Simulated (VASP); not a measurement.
# MoW7 (Im-3m) in VASP: relaxation of cell and atoms with PBE

Aim: the relaxation of cell and atoms of MoW7 with PBE.

Everything below comes from runs of VASP 6.6.1. Logs are shortened: lines on timing, memory, paths and dates and some standing lists are left out, and cuts for length are marked.

### Step 1. The cell of the first run

Symmetry: Im-3m, No. 229, cubic system. The conventional cell has a = 6.360 Å, b = 6.360 Å, c = 6.360 Å, α = 90.00°, β = 90.00°, γ = 90.00°. Within 3.6 Å of Mo (site symmetry m-3m) lie 14 W at 2.75 to 3.18 Å. Within 3.6 Å of W (site symmetry 4/mmm) lie 12 W at 2.75 to 3.18 Å and 2 Mo at 3.18 Å. W (site symmetry -3m) has 2 Mo at 2.75 Å and 12 W at 2.75 to 3.18 Å within 3.6 Å.

### Step 2. Relaxation of cell and atoms, PBE

The input, INCAR:

```
PREC     = Accurate       # precision mode
ENCUT    = 600            # plane-wave cutoff, eV
EDIFF    = 1E-7           # SCF threshold, eV
ISMEAR   = 0              # smearing method
SIGMA    = 0.1            # smearing width, eV
LREAL    = False          # projectors in reciprocal space
LASPH    = True           # aspherical terms in the spheres
NELM     = 100            # most SCF steps
ALGO     = Fast           # electronic algorithm
ISIF     = 3              # what is computed and relaxed
LWAVE    = False          # write WAVECAR
LCHARG   = False          # write CHGCAR
GGA      = PE             # functional
IBRION   = 2              # ionic algorithm
NSW      = 80             # ionic steps
EDIFFG   = -0.001         # ionic threshold
```

The input, KPOINTS:

```
regular mesh
0
Gamma
  8 8 8
```

The input, POSCAR:

```
MoW7
1.0
   -3.1801028217      3.1801028217      3.1801028217
    3.1801028217     -3.1801028217      3.1801028217
    3.1801028217      3.1801028217     -3.1801028217
Mo W
1 7
Direct
    0.0000000000      0.0000000000      0.0000000000
    0.5000000000      0.0000000000      0.5000000000
    0.5000000000      0.5000000000      0.5000000000
    0.0000000000      0.5000000000      0.5000000000
    0.0000000000      0.5000000000      0.0000000000
    0.5000000000      0.5000000000      0.0000000000
    0.5000000000      0.0000000000      0.0000000000
    0.0000000000      0.0000000000      0.5000000000
```

Potentials or basis: VASP PAW PBE potentials, release 64 (Mo_sv, W_sv).

On the command line:

```
> cat potpaw_PBE.64/Mo_sv/POTCAR potpaw_PBE.64/W_sv/POTCAR > POTCAR
> mpirun -np 1 vasp_std > vasp.out
```

OUTCAR:

```text
PREC = Accurate
   ENCUT = 600
   EDIFF = 1E-7
   ISMEAR = 0
   LREAL = False
   LASPH = True
   NELM = 100
   ISIF = 3
   GGA = PE
   IBRION = 2
   NSW = 80
   EDIFFG = -0.001

 ion  position               nearest neighbor table
   1  0.000  0.000  0.000-   3 2.75   5 2.75   7 2.75   8 2.75   8 2.75   5 2.75   7 2.75   3 2.75
                             4 3.18   4 3.18   2 3.18   2 3.18   6 3.18   6 3.18
   2  0.500  0.000  0.500-   3 2.75   5 2.75   7 2.75   8 2.75   7 2.75   3 2.75   8 2.75   5 2.75
                             4 3.18   6 3.18   1 3.18   1 3.18   4 3.18   6 3.18
   3  0.500  0.500  0.500-   1 2.75   2 2.75   4 2.75   6 2.75   6 2.75   2 2.75   4 2.75   1 2.75
                             7 3.18   7 3.18   8 3.18   5 3.18   8 3.18   5 3.18
   4  0.000  0.500  0.500-   3 2.75   5 2.75   7 2.75   8 2.75   5 2.75   8 2.75   3 2.75   7 2.75
                             1 3.18   1 3.18   2 3.18   6 3.18   2 3.18   6 3.18
   5  0.000  0.500  0.000-   1 2.75   2 2.75   4 2.75   6 2.75   4 2.75   1 2.75   6 2.75   2 2.75
                             7 3.18   8 3.18   8 3.18   3 3.18   7 3.18   3 3.18
   6  0.500  0.500  0.000-   3 2.75   5 2.75   7 2.75   8 2.75   3 2.75   7 2.75   5 2.75   8 2.75
                             1 3.18   2 3.18   4 3.18   4 3.18   1 3.18   2 3.18
   7  0.500  0.000  0.000-   1 2.75   2 2.75   4 2.75   6 2.75   2 2.75   6 2.75   1 2.75   4 2.75
                             3 3.18   3 3.18   8 3.18   8 3.18   5 3.18   5 3.18
   8  0.000  0.000  0.500-   1 2.75   2 2.75   4 2.75   6 2.75   1 2.75   4 2.75   2 2.75   6 2.75
                             3 3.18   5 3.18   7 3.18   7 3.18   3 3.18   5 3.18

  LATTYP: Found a body centered cubic cell.
 ALAT       =     6.3602056434

  Lattice vectors:

 A1 = (  -3.1801028217,   3.1801028217,   3.1801028217)
 A2 = (   3.1801028217,  -3.1801028217,   3.1801028217)
 A3 = (   3.1801028217,   3.1801028217,  -3.1801028217)

Analysis of symmetry for initial positions (statically):
=====================================================================
 Subroutine PRICEL returns:
 Original cell was already a primitive cell.

 Routine SETGRP: Setting up the symmetry group for a
 body centered cubic supercell.

 Subroutine GETGRP returns: Found 48 space group operations
 (whereof 48 operations were pure point group operations)
 out of a pool of 48 trial point group operations.

The static configuration has the point symmetry O_h .

Analysis of symmetry for dynamics (positions and initial velocities):
=====================================================================
 Subroutine PRICEL returns:
 Original cell was already a primitive cell.

 Routine SETGRP: Setting up the symmetry group for a
 body centered cubic supercell.

 Subroutine GETGRP returns: Found 48 space group operations
 (whereof 48 operations were pure point group operations)
 out of a pool of 48 trial point group operations.

The dynamic configuration has the point symmetry O_h .

 Subroutine INISYM returns: Found 48 space group operations
 (whereof 48 operations are pure point group operations),
 and found     1 'primitive' translations

----------------------------------------------------------------------------------------

                                     Primitive cell

  volume of cell :     128.6422

  direct lattice vectors                    reciprocal lattice vectors
    -3.180102822  3.180102822  3.180102822     0.000000000  0.157227621  0.157227621
     3.180102822 -3.180102822  3.180102822     0.157227621  0.000000000  0.157227621
     3.180102822  3.180102822 -3.180102822     0.157227621  0.157227621  0.000000000

  length of vectors
     5.508099660  5.508099660  5.508099660     0.222353433  0.222353433  0.222353433

  position of ions in fractional coordinates (direct lattice)
     0.000000000  0.000000000  0.000000000
     0.500000000  0.000000000  0.500000000
     0.500000000  0.500000000  0.500000000
     0.000000000  0.500000000  0.500000000
     0.000000000  0.500000000  0.000000000
     0.500000000  0.500000000  0.000000000
     0.500000000  0.000000000  0.000000000
     0.000000000  0.000000000  0.500000000

  ion indices of the primitive-cell ions
   primitive index   ion index
                 1           1
                 2           2
                 3           3
                 4           4
                 5           5
                 6           6
                 7           7
                 8           8

----------------------------------------------------------------------------------------

 KPOINTS: regular mesh

Automatic generation of k-mesh.
 Grid dimensions read from file:
 generate k-points for:    8    8    8

 Generating k-lattice:

  Cartesian coordinates                     Fractional coordinates (reciprocal lattice)
     0.000000000  0.019653453  0.019653453     0.125000000  0.000000000  0.000000000
     0.019653453  0.000000000  0.019653453     0.000000000  0.125000000  0.000000000
     0.019653453  0.019653453  0.000000000     0.000000000  0.000000000  0.125000000

  Length of vectors
     0.027794179  0.027794179  0.027794179

  Shift w.r.t. Gamma in fractional coordinates (k-lattice)
     0.000000000  0.000000000  0.000000000

 Subroutine IBZKPT returns following result:
 ===========================================

 Found     29 irreducible k-points:

 Following reciprocal coordinates:
            Coordinates               Weight
  0.000000  0.000000  0.000000      1.000000
  0.125000  0.000000  0.000000     12.000000
  0.250000  0.000000  0.000000     12.000000
  0.375000  0.000000  0.000000     12.000000
  0.500000  0.000000  0.000000      6.000000
  0.125000  0.125000  0.000000     24.000000
[... 16 lines left out ...]
 -0.250000  0.250000  0.250000      6.000000
 -0.375000  0.375000  0.250000     24.000000
 [... further k-points ...]
   k-points           NKPTS =     29   k-points in BZ     NKDIM =     29   number of bands    NBANDS=     67
   number of dos      NEDOS =    301   number of ions     NIONS =      8
   total plane-waves  NPLWV = 110592
   dimension x,y,z NGX =    48 NGY =   48 NGZ =   48
   dimension x,y,z NGXF=    96 NGYF=   96 NGZF=   96
   ions per type =               1   7
   NGX,Y,Z   is equivalent  to a cutoff of  14.49, 14.49, 14.49 a.u.
   NGXF,Y,Z  is equivalent  to a cutoff of  28.97, 28.97, 28.97 a.u.
 SYSTEM =  unknown system
   PREC   = accura    normal or accurate (medium, high low for compatibility)
   ISTART =      0    job   : 0-new  1-cont  2-samecut
   ICHARG =      2    charge: 1-file 2-atom 10-const
   ISPIN  =      1    spin polarized calculation?
   LNONCOLLINEAR =      F non collinear calculations
   LSORBIT =      F    spin-orbit coupling
   LASPH  =      T    aspherical Exc in radial PAW
   ENCUT  =  600.0 eV  44.10 Ry    6.64 a.u.  11.00 11.00 11.00*2*pi/ulx,y,z
   NELM   =    100;   NELMIN=  2; NELMDL= -5     # of ELM steps
   EDIFF  = 0.1E-06   stopping-criterion for ELM
   LREAL  =      F    real-space projection
   EDIFFG = -.1E-02   stopping-criterion for IOM
   NSW    =     80    number of steps for IOM
   IBRION =      2    ionic relax: 0-MD 1-quasi-New 2-CG
   NFREE  =      1    steps in history (QN), initial steepest desc. (CG)
   ISIF   =      3    stress and relaxation
   ISYM   =      2    0-nonsym 1-usesym 2-fastsym
   POTIM  = 0.5000    time-step for ionic-motion
   TEBEG  =    0.0;   TEEND  =   0.0 temperature during run
   PSTRESS=    0.0 pullay stress
   NELECT =     112.0000    total number of electrons
   NUPDOWN=      -1.0000    fix difference up-down
   EMIN   =  10.00;   EMAX   =-10.00  energy-range for DOS
   EFERMI =   0.00;   METHOD = LEGACY
   ISMEAR =     0;   SIGMA  =   0.10  broadening in eV -4-tet -1-fermi 0-gaus
   EFERMI_NEDOS =   21; number of points for ismear=-14 and -15
   IALGO  =     68    algorithm
   IMIX   =      4    mixing-type and parameters
     AMIX     =   0.40;   BMIX     =  1.00
     AMIX_MAG =   1.60;   BMIX_MAG =  1.00
  volume/ion in A,a.u.               =      16.08       108.52
  Fermi-wavevector in a.u.,A,eV,Ry     =   1.563218  2.954055 33.247904  2.443652
  Thomas-Fermi vector in A             =   2.666022
   LORBIT       =      0    0 simple, 1 ext, 2 COOP (PROOUT), +10 PAW based schemes
   GGA     = PE    functional components
   LHFCALC =     F    Hartree Fock is set to
   AEXX    =    0.0000 exact exchange contribution
   IVDW    =     0    specifies the selected vdW correction
   LEPSILON=     F    determine dielectric tensor
   LRPA    =     F    only Hartree local field effects (RPA)
 conjugate gradient relaxation of ions
 non-spin polarized calculation
 RMM-DIIS sequential band-by-band and
 Gauss-broadening in eV      SIGMA  =   0.10
  energy-cutoff  :      600.00
  volume of cell :      128.64
 maximum number of plane-waves:      4388
 NGX is ok and might be reduce to    48

--------------------------------------- Ionic step        1  -------------------------------------------

 number of electron     112.0000014 magnetization

 Free energy of the ion-electron system (eV)
  ---------------------------------------------------
  ext. energy  EPLUGINS =         0.00000000
  ---------------------------------------------------
  free energy    TOTEN  =      -101.66645705 eV

  energy without entropy =     -101.64324688  energy(sigma->0) =     -101.65485196

------------------------ aborting loop because EDIFF is reached ----------------------------------------

  FORCE on cell =-STRESS in cart. coord.  units (eV):
  Direction    XX          YY          ZZ          XY          YZ          ZX
  --------------------------------------------------------------------------------------
  -------------------------------------------------------------------------------------
  Total        0.4282633      0.4282633      0.4282633     -0.0000000      0.0000000     -0.0000000
  in kB        5.3338148      5.3338148      5.3338148     -0.0000000      0.0000000     -0.0000000
  external PRESSURE =       5.3338148 kB  Pullay stress =       0.0000000 kB
[... 69 lines left out ...]
  energy  without entropy=     -101.6388394654  energy(sigma->0) =     -101.65068567

--------------------------------------- Ionic step        3  -------------------------------------------

 number of electron     112.0000014 magnetization

 Free energy of the ion-electron system (eV)
  ---------------------------------------------------
  ext. energy  EPLUGINS =         0.00000000
  ---------------------------------------------------
  free energy    TOTEN  =      -101.66683140 eV

  energy without entropy =     -101.64351844  energy(sigma->0) =     -101.65517492

 E-fermi :  11.3443     XC(G=0): -13.5091

 val. band max:       11.3294052040   @ k =   0.5000   0.5000   0.3750
 cond. band min:      11.3469751215   @ k =  -0.3750   0.3750   0.3750
 fundamental gap:      0.0175699175
 Fermi energy:        11.3443195772

 k-point     1 :       0.0000    0.0000    0.0000
  band No.  band energies     occupation
      1     -62.8642      2.00000
      2     -62.7801      2.00000
      3     -62.7801      2.00000
      4     -62.7801      2.00000
      5     -62.7211      2.00000
      6     -62.7211      2.00000
[... 1669 lines left out ...]
     66      14.1166      0.00000
     67      14.1335      0.00000

 [... further k-points ...]

------------------------ aborting loop because EDIFF is reached ----------------------------------------

  FORCE on cell =-STRESS in cart. coord.  units (eV):
  Direction    XX          YY          ZZ          XY          YZ          ZX
  --------------------------------------------------------------------------------------
  -------------------------------------------------------------------------------------
  Total        0.0031811      0.0031811      0.0031811      0.0000000      0.0000000      0.0000000
  in kB        0.0395486      0.0395486      0.0395486      0.0000000      0.0000000      0.0000000
  external PRESSURE =       0.0395486 kB  Pullay stress =       0.0000000 kB
[... 23 lines left out ...]
  FREE ENERGIE OF THE ION-ELECTRON SYSTEM (eV)
  ---------------------------------------------------
  free  energy   TOTEN  =      -101.6668313967 eV

  energy  without entropy=     -101.6435184398  energy(sigma->0) =     -101.65517492

 reached required accuracy - stopping structural energy minimisation
```

Run time: 14 min. Hardware: 1 thread of Intel Xeon Platinum 8259CL at 2.50GHz (Skylake/Cascade Lake), shared host; peak memory 0.48 GiB.

Results:

| Property | Result |
| --- | --- |
| Free energy | -101.6668 eV |
| Relaxed volume | 16.11 Å³/atom |
| Relaxed cell | a = 5.511 Å, b = 5.511 Å, c = 5.511 Å, α = 109.47°, β = 109.47°, γ = 109.47° |
| Space group after relaxing (to 0.1 Å) | Im-3m (No. 229) |
| Energy gained by relaxing | 0.0 meV/atom |
| Ionic steps | 3 |
| Pressure after relaxing | 0.0 GPa |
| Band gap on the k mesh | zero (bands 56 and 57 overlap by 1.32 eV) |

Step by step:
```
step  energy change (eV)  largest force (eV/Å)  pressure (GPa)  volume (Å³)
   1              0.0000                0.0000            0.53       128.64
   2              0.0039                0.0000           -1.78       129.64
   3             -0.0004                0.0000            0.00       128.87
```

Final structure:
```cif
data_structure
_symmetry_space_group_name_H-M 'P 1'
_symmetry_Int_Tables_number 1
_cell_length_a 5.5114
_cell_length_b 5.5114
_cell_length_c 5.5114
_cell_angle_alpha 109.471
_cell_angle_beta 109.471
_cell_angle_gamma 109.471
_cell_volume 128.87
loop_
_atom_site_label
_atom_site_type_symbol
_atom_site_fract_x
_atom_site_fract_y
_atom_site_fract_z
_atom_site_occupancy
Mo1 Mo 0.00000 0.00000 0.00000 1
W1 W 0.50000 0.00000 0.50000 1
W2 W 0.50000 0.50000 0.50000 1
W3 W 0.00000 0.50000 0.50000 1
W4 W 0.00000 0.50000 0.00000 1
W5 W 0.50000 0.50000 0.00000 1
W6 W 0.50000 0.00000 0.00000 1
W7 W 0.00000 0.00000 0.50000 1
```

Caveat: spin-orbit coupling is left out, which moves the levels of the heavy elements.
